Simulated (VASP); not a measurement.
Ge5S: single point with PBE

The system is Ge5S.

```xyz
6
Lattice="7.8511 0.0000 0.0000 0.0000 7.8511 0.0000 0.0000 0.0000 2.5251" Properties=species:S:1:pos:R:3 pbc="T T T"
Ge    6.5773    3.9256    0.0000
Ge    1.2738    3.9256    0.0000
Ge    3.9256    6.5773    0.0000
Ge    3.9256    1.2738    0.0000
Ge    3.9256    3.9256    0.0000
S     0.0000    0.0000    1.2626
```

The cell was generated, and may not be a known phase.

- Program: VASP 6.6.1
- Task: single point
- Functional: PBE
- Potentials or basis: VASP PAW PBE potentials, release 64 (Ge_d, S)
- Cutoff: 520 eV
- k mesh: 6 × 6 × 14
- Occupations: gaussian, width 0.1 eV
- Spin: no spin polarisation

```
Pressure               : 0.1 GPa
Largest force          : 0.003 eV/Å
Band gap on the k mesh : zero (bands 38 and 39 overlap by 1.82 eV)
```

Forces in eV/Å, atoms in the order of the input:
```
Ge  -0.003  0.000  0.000
Ge   0.003  0.000  0.000
Ge   0.000 -0.003  0.000
Ge   0.000  0.003  0.000
Ge   0.000  0.000  0.000
S    0.000  0.000  0.000
```

Levels at points of the mesh, in eV from the Fermi level:
| k point | band 36 | band 37 | band 38 | band 39 | band 40 | band 41 |
| --- | --- | --- | --- | --- | --- | --- |
| (0.00, 0.00, 0.00) | -1.88 | -1.69 | -1.20 | -0.56 | -0.56 | 1.54 |
| (0.50, 0.00, 0.00) | -1.80 | -1.67 | -1.41 | 0.33 | 0.39 | 3.48 |
| (0.50, 0.50, 0.00) | -2.39 | -1.18 | 0.28 | 0.28 | 3.52 | 3.60 |
| (0.00, 0.00, 0.50) | -2.57 | -2.57 | 0.22 | 0.22 | 1.78 | 2.02 |
| (0.50, 0.00, 0.50) | -2.10 | -1.48 | -1.10 | 0.21 | 0.29 | 1.67 |
| (0.50, 0.50, 0.50) | -1.24 | -1.15 | -1.08 | -1.08 | 0.27 | 0.27 |

It took 8.9 min on 1 thread of Intel(R) Xeon(R) Platinum 8259CL CPU @ 2.50GHz (Skylake/Cascade Lake), with other jobs on the host, peak memory 0.54 GiB.
